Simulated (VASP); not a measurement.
InAs: single point with PBE

System: InAs, a slab with vacuum.

```
In As
1.0
     4.37484    0.00000    0.00000
     0.00000    6.18695    0.00000
     0.00000    0.00000   22.56230
In As
4 4
Direct
  0.00000 0.82877 0.37769
  0.50000 0.40005 0.44455
  0.00000 0.90004 0.55545
  0.50000 0.32877 0.62230
  0.50000 0.62203 0.34235
  0.00000 0.14916 0.45531
  0.50000 0.64916 0.54469
  0.00000 0.12202 0.65765
```

```json
{
  "Program": "VASP 6.6.1",
  "Task": "single point",
  "Functional": "PBE",
  "Potentials or basis": "VASP PAW PBE potentials, release 64 (In_d, As)",
  "Cutoff": "520 eV",
  "k mesh": "6 × 4 × 1",
  "Occupations": "fermi-dirac, width 0.02 eV",
  "Spin": "no spin polarisation"
}
```

```
Largest force          : 0.019 eV/Å
Band gap on the k mesh : 0.78 eV
```

Forces on the atoms (eV/Å):
```
In   0.000  0.004  0.004
In   0.000 -0.002  0.001
In   0.000 -0.002 -0.001
In   0.000  0.004 -0.004
As   0.000 -0.005 -0.018
As   0.000  0.003 -0.002
As   0.000  0.003  0.002
As   0.000 -0.005  0.018
```

Levels at points of the mesh, in eV from the valence-band top:
| k point | band 33 | band 34 | band 35 | band 36 | band 37 | band 38 | band 39 | band 40 |
| --- | --- | --- | --- | --- | --- | --- | --- | --- |
| (0.00, 0.00, 0.00) | -0.60 | -0.54 | -0.40 | 0.00 | 0.78 | 1.56 | 1.75 | 2.03 |
| (0.50, 0.00, 0.00) | -1.40 | -1.40 | -0.88 | -0.88 | 1.30 | 1.30 | 2.15 | 2.15 |
| (0.00, 0.50, 0.00) | -0.78 | -0.78 | -0.71 | -0.71 | 1.22 | 1.22 | 1.87 | 1.87 |
| (0.50, 0.50, 0.00) | -1.19 | -1.19 | -0.79 | -0.79 | 1.41 | 1.41 | 2.79 | 2.79 |

Run time: 5.8 min on 1 thread of AMD EPYC 9R45 96-Core Processor (Zen 5), on a shared host, peak memory 0.7 GiB.

Caveat: semilocal functionals underestimate gaps, and a narrow one can read as zero; spin-orbit coupling is left out, which moves the levels of the heavy elements.
